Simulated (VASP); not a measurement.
# Ga (I4/mmm) in VASP: further runs

Runs on Ga. Level: PBEsol. Tasks: single point.

Program: VASP 6.6.1. These are calculated values, not measurements. Logs are shortened: lines on timing, memory, paths and dates and some standing lists are left out, and cuts for length are marked.

**1. The cell of the first run**

It takes space group I4/mmm (No. 139, tetragonal). The conventional cell has a = 2.964 Å, b = 2.964 Å, c = 4.000 Å, α = 90.00°, β = 90.00°, γ = 90.00°. Within 3.8 Å of Ga (site symmetry 4/mmm) lie 12 Ga at 2.90 to 2.96 Å.

**2. Single point, PBEsol**

The input, INCAR:

```
ALGO = Fast
EDIFF = 1E-6
ENCUT = 520
GGA = PS
ISIF = 2
ISMEAR = 0
LASPH = T
LCHARG = F
LREAL = F
LWAVE = F
NBANDS = 12
NELM = 80
PREC = Accurate
SIGMA = 0.15
```

The input, KPOINTS:

```
k-points
0
Gamma
  26 26 26
```

The input, POSCAR:

```
Ga
1.0
   -1.4821567375      1.4821567375      2.0001198453
    1.4821567375     -1.4821567375      2.0001198453
    1.4821567375      1.4821567375     -2.0001198453
Ga
1
Direct
    0.0000000000      0.0000000000      0.0000000000
```

Potentials or basis: VASP PAW PBE potentials, release 64 (Ga_d).

The run is started by

```bash
$ cat potpaw_PBE.64/Ga_d/POTCAR > POTCAR
$ mpirun -np 1 vasp_std > vasp.out
```

OUTCAR:

```text
EDIFF = 1E-6
   ENCUT = 520
   GGA = PS
   ISIF = 2
   ISMEAR = 0
   LASPH = T
   LREAL = F
   NELM = 80
   PREC = Accurate

 ion  position               nearest neighbor table
   1  0.000  0.000  0.000-

  LATTYP: Found a body centered tetragonal cell.
 ALAT       =     2.9643134750
 C/A-ratio  =     1.3494658120

  Lattice vectors:

 A1 = (  -1.4821567375,   1.4821567375,   2.0001198453)
 A2 = (   1.4821567375,  -1.4821567375,   2.0001198453)
 A3 = (   1.4821567375,   1.4821567375,  -2.0001198453)

Analysis of symmetry for initial positions (statically):
=====================================================================
 Subroutine PRICEL returns:
 Original cell was already a primitive cell.

 Routine SETGRP: Setting up the symmetry group for a
 body centered tetragonal supercell.

 Subroutine GETGRP returns: Found 16 space group operations
 (whereof 16 operations were pure point group operations)
 out of a pool of 16 trial point group operations.

The static configuration has the point symmetry D_4h.

Analysis of symmetry for dynamics (positions and initial velocities):
=====================================================================
 Subroutine PRICEL returns:
 Original cell was already a primitive cell.

 Routine SETGRP: Setting up the symmetry group for a
 body centered tetragonal supercell.

 Subroutine GETGRP returns: Found 16 space group operations
 (whereof 16 operations were pure point group operations)
 out of a pool of 16 trial point group operations.

The dynamic configuration has the point symmetry D_4h.

 Subroutine INISYM returns: Found 16 space group operations
 (whereof 16 operations are pure point group operations),
 and found     1 'primitive' translations

----------------------------------------------------------------------------------------

                                     Primitive cell

  volume of cell :      17.5754

  direct lattice vectors                    reciprocal lattice vectors
    -1.482156737  1.482156737  2.000119845     0.000000000  0.337346238  0.249985020
     1.482156737 -1.482156737  2.000119845     0.337346238  0.000000000  0.249985020
     1.482156737  1.482156737 -2.000119845     0.337346238  0.337346238  0.000000000

  length of vectors
     2.897249831  2.897249831  2.897249831     0.419874975  0.419874975  0.477079625

  position of ions in fractional coordinates (direct lattice)
     0.000000000  0.000000000  0.000000000

  ion indices of the primitive-cell ions
   primitive index   ion index
                 1           1

[... 84 lines left out ...]
   EMIN   =  10.00;   EMAX   =-10.00  energy-range for DOS
   EFERMI =   0.00;   METHOD = LEGACY
   ISMEAR =     0;   SIGMA  =   0.15  broadening in eV -4-tet -1-fermi 0-gaus
   EFERMI_NEDOS =   21; number of points for ismear=-14 and -15
   IALGO  =     68    algorithm
   IMIX   =      4    mixing-type and parameters
     AMIX     =   0.40;   BMIX     =  1.00
     AMIX_MAG =   1.60;   BMIX_MAG =  1.00
  volume/ion in A,a.u.               =      17.58       118.60
  Fermi-wavevector in a.u.,A,eV,Ry     =   1.480544  2.797822 29.824096  2.192009
  Thomas-Fermi vector in A             =   2.594565
   LORBIT       =      0    0 simple, 1 ext, 2 COOP (PROOUT), +10 PAW based schemes
   GGA     = PS    functional components
   LHFCALC =     F    Hartree Fock is set to
   AEXX    =    0.0000 exact exchange contribution
   IVDW    =     0    specifies the selected vdW correction
   LEPSILON=     F    determine dielectric tensor
   LRPA    =     F    only Hartree local field effects (RPA)
 non-spin polarized calculation
 RMM-DIIS sequential band-by-band and
 Gauss-broadening in eV      SIGMA  =   0.15
  energy-cutoff  :      520.00
  volume of cell :       17.58
 maximum number of plane-waves:       507
 NGX is ok and might be reduce to    24

 number of electron      12.9999993 magnetization

 Free energy of the ion-electron system (eV)
  ---------------------------------------------------
  ext. energy  EPLUGINS =         0.00000000
  ---------------------------------------------------
  free energy    TOTEN  =        -3.33550288 eV

  energy without entropy =       -3.33103352  energy(sigma->0) =       -3.33326820

 E-fermi :   6.1191     XC(G=0): -11.5119

 val. band max:        6.1159738091   @ k =  -0.4231  -0.4615   0.1538
 cond. band min:       6.1246189514   @ k =   0.3077   0.2692   0.1538
 fundamental gap:      0.0086451423
 Fermi energy:         6.1190771117

 k-point     1 :       0.0000    0.0000    0.0000
  band No.  band energies     occupation
      1      -8.8387      2.00000
      2      -8.8387      2.00000
      3      -8.7924      2.00000
      4      -8.7048      2.00000
      5      -8.6536      2.00000
      6      -5.5301      2.00000
      7      19.0116      0.00000
      8      19.1418      0.00000
      9      19.1418      0.00000
     10      22.3578      0.00000
     11      22.7594      0.00000
     12      22.7621      0.00000
[... 331 lines left out ...]
 k-point    24 :       0.3846    0.0385    0.0000
  band No.  band energies     occupation
      1      -8.9119      2.00000
      2      -8.8340      2.00000
      3      -8.7862      2.00000
      4      -8.5893      2.00000
      5      -8.5671      2.00000
      6      -1.1078      2.00000
      7       4.5525      2.00000
      8      15.5406      0.00000
      9      17.0814      0.00000
     10      20.7279      0.00000
     11      21.1638      0.00000
     12      22.6377      0.00000

 [... further k-points ...]

------------------------ aborting loop because EDIFF is reached ----------------------------------------

  FORCE on cell =-STRESS in cart. coord.  units (eV):
  Direction    XX          YY          ZZ          XY          YZ          ZX
  --------------------------------------------------------------------------------------
  -------------------------------------------------------------------------------------
  Total        0.0582097      0.0582097      0.0839942      0.0000000      0.0000000      0.0000000
  in kB        5.3064211      5.3064211      7.6569468      0.0000000      0.0000000      0.0000000
  external PRESSURE =       6.0899297 kB  Pullay stress =       0.0000000 kB

 VOLUME and BASIS-vectors are now :
 -----------------------------------------------------------------------------
  energy-cutoff  :      520.00
  volume of cell :       17.58
      direct lattice vectors                 reciprocal lattice vectors
    -1.482156737  1.482156737  2.000119845     0.000000000  0.337346238  0.249985020
     1.482156737 -1.482156737  2.000119845     0.337346238  0.000000000  0.249985020
     1.482156737  1.482156737 -2.000119845     0.337346238  0.337346238  0.000000000

 POSITION                                       TOTAL-FORCE (eV/Angst)
 -----------------------------------------------------------------------------------
      0.00000      0.00000      0.00000        -0.000000      0.000000     -0.000000
 -----------------------------------------------------------------------------------
    total drift:                               -0.000000      0.000000      0.000000

  FREE ENERGIE OF THE ION-ELECTRON SYSTEM (eV)
  ---------------------------------------------------
  free  energy   TOTEN  =        -3.3355028832 eV

  energy  without entropy=       -3.3310335192  energy(sigma->0) =       -3.33326820
```

Wall time 76 s (1 thread of Intel Xeon 6975P-C (Granite Rapids), shared host); peak memory 0.38 GiB.

Results:

| Item | Value |
| --- | --- |
| Free energy | -3.3355 eV |
| Pressure | 0.6 GPa |
| Band gap on the k mesh | zero (an odd number of electrons rules out a gap without spin polarisation) |

Caveat: the PAW data sets were made with another functional, which shifts forces and pressure a little.

(Part 1 of 2 ends here.)
